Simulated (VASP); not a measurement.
Input of a VASP 6.6.1 run:

Contents of INCAR:

```
SYSTEM = InSb
  PREC = Accurate
  ENCUT = 520
  EDIFF = 1E-7
  ISMEAR = -1
  SIGMA = 0.02
  LREAL = Auto
  LASPH = .TRUE.
  NELM = 60
  ALGO = Normal
  ISIF = 2
  LWAVE = .FALSE.
  LCHARG = .FALSE.
  GGA = PE
  NBANDS = 86
```

The input KPOINTS:

```
regular mesh
0
G
  2 2 2
  0 0 0
```

The input POSCAR:

```
InSb
1.0
    0.0000000000      6.0844212426      6.0844212426
    6.0844212426      0.0000000000      6.0844212426
    6.0844212426      6.0844212426      0.0000000000
In Sb
8 8
Direct
    0.0116607640      0.0003435002     -0.0129489719
   -0.0041138670      0.0162805131      0.4918205661
   -0.0121776578      0.4916852205      0.0123829362
   -0.0042898904      0.5005196679      0.5025505924
    0.5038918046      0.0020296096      0.0049942301
    0.4879317821      0.0147191485      0.5014058656
    0.5184198914      0.4860317657     -0.0096651756
    0.5023840195      0.4840632958      0.4989212415
    0.2335416868      0.2727426215      0.2604908399
    0.2315517687      0.2508952683      0.7653109991
    0.2604276458      0.7372148182      0.2471691949
    0.2730532509      0.7479648135      0.7553844181
    0.7471259498      0.2605883020      0.2375660630
    0.7527183470      0.2405986439      0.7376810909
    0.7482804557      0.7428255408      0.2546096725
    0.7498053337      0.7512506642      0.7517253191
```

Potentials or basis: VASP PAW PBE potentials, release 64 (In_d, Sb).

Command:

```bash
$ cat potpaw_PBE.64/In_d/POTCAR potpaw_PBE.64/Sb/POTCAR > POTCAR
$ mpirun -np 1 vasp_std > vasp.out
```

(1) Estimate the band gap on the k mesh.

(2) What does it give for the pressure?

(3) Estimate the largest force.

Results:

(1) zero (bands 72 and 73 overlap by 0.38 eV).

(2) 3.7 GPa.

(3) 0.615 eV/Å.

Caveat: the k points lie up to 0.45 Å⁻¹ apart; the atoms stand as in a frame of molecular dynamics; semilocal functionals underestimate gaps, so a narrow gap can read as zero; spin-orbit coupling is left out, which moves the levels of the heavy elements.

Time and hardware: the PBE single point behind this (16 atoms in its input) took 15 min of wall time on one MPI rank of Intel Xeon Platinum 8375C (Ice Lake). The host was shared with other jobs.
